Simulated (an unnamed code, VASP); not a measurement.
ZnS: VASP beside the unnamed code

Contents of INCAR:

```
PREC     = Accurate       # precision mode
ENCUT    = 400            # plane-wave cutoff, eV
EDIFF    = 1E-8           # SCF threshold, eV
ISMEAR   = -1             # smearing method
SIGMA    = 0.03           # smearing width, eV
LREAL    = False          # projectors in reciprocal space
LASPH    = True           # aspherical terms in the spheres
NELM     = 120            # most SCF steps
ALGO     = Normal         # electronic algorithm
ISIF     = 2              # what is computed and relaxed
LWAVE    = False          # write WAVECAR
LCHARG   = False          # write CHGCAR
GGA      = PE             # functional
LEFG     = True         
NBANDS   = 26             # bands
GGA_COMPAT= False
```

File KPOINTS:

```
regular mesh
0
Gamma
  8 8 5
```

File POSCAR:

```
ZnS
1.0
    3.7347788060      0.0000000000      0.0000000000
   -1.8673894030      3.2344133234      0.0000000000
    0.0000000000      0.0000000000      6.2340000000
Zn S
2 2
Direct
    0.3333333333      0.6666666667      0.0000000000
    0.6666666667      0.3333333333      0.5000000000
    0.3333333333      0.6666666667      0.3850000000
    0.6666666667      0.3333333333      0.8850000000
```

Input for the unnamed code:

```yaml
crystal:
  lattice:
    - [3.734778806, 0.0, 0.0]
    - [-1.867389403, 3.2344133234, 0.0]
    - [0.0, 0.0, 6.234]
  atoms:
    - { symbol: Zn, position: [0.3333333333, 0.6666666667, 0.0] }
    - { symbol: Zn, position: [0.6666666667, 0.3333333333, 0.5] }
    - { symbol: S, position: [0.3333333333, 0.6666666667, 0.385] }
    - { symbol: S, position: [0.6666666667, 0.3333333333, 0.885] }
kpoints:
  mp_grid: { grid: [8, 8, 5] }
scf:
  occupations: { method: fermi_dirac, width: 0.03 }
hamiltonian:
  xc: pbe
  pseudopotentials: { kind: all_electron, datasets: crystal }
output:
  forces: true
  stress: true
  eigenvalues: true
  efg: { contact_densities: true }
```

Change from the starting cell: equal xx and yy strain of -2 %, crystal datasets.

Alike in both runs: task electric field gradients; functional PBE; k mesh 8 × 8 × 5; occupations fermi-dirac, width 0.03 eV; no spin polarisation.

|  | VASP | unnamed code |
| --- | --- | --- |
| version | VASP 6.6.1 | unnamed code |
| potentials or method | VASP PAW PBE potentials, release 64 (Zn, S), cutoff 400 eV | all-electron PAW with datasets made for the crystal, scalar-relativistic |

The unnamed code gave:

| Property | Result |
| --- | --- |
| gap on the k mesh at the Fermi level (eV) | 2.40 |
| pressure (GPa) | 6.1 |
| traceless stress, the component that is largest in VASP (GPa) | -3.76 |
| rms of the force components (eV/Å) | 0.286 |
| size of Vzz on the site where it differs most (V/Å²) | 27.6 |

Task: What did VASP give for the same quantities?

Result: gap on the k mesh at the Fermi level (eV): 2.40; pressure (GPa): 6.0; traceless stress, the component that is largest in VASP (GPa): -3.80; rms of the force components (eV/Å): 0.289; size of Vzz on the site where it differs most (V/Å²): 29.4.

Atom by atom the forces differ by 0.003 eV/Å (rms over components). The unnamed code ran all-electron here, and VASP with PAW potentials.

Cost of the runs:

|  | VASP | unnamed code |
| --- | --- | --- |
| wall time | not given | 15 s |
| run on | 1 core | 1 thread |
| processor | Intel Xeon 8259CL | Arm Neoverse V2 |
| launch command | `mpirun -np 1 vasp_std > vasp.out` | `dft run input.yaml --threads 1 --pin off --max-ram 4096MiB --backend cpu --events-out ev --progress --plain --runs-dir out` |

Each run was timed once on a shared host, so it is rough. A time includes anything else that the run computed. The unnamed code was a development build.
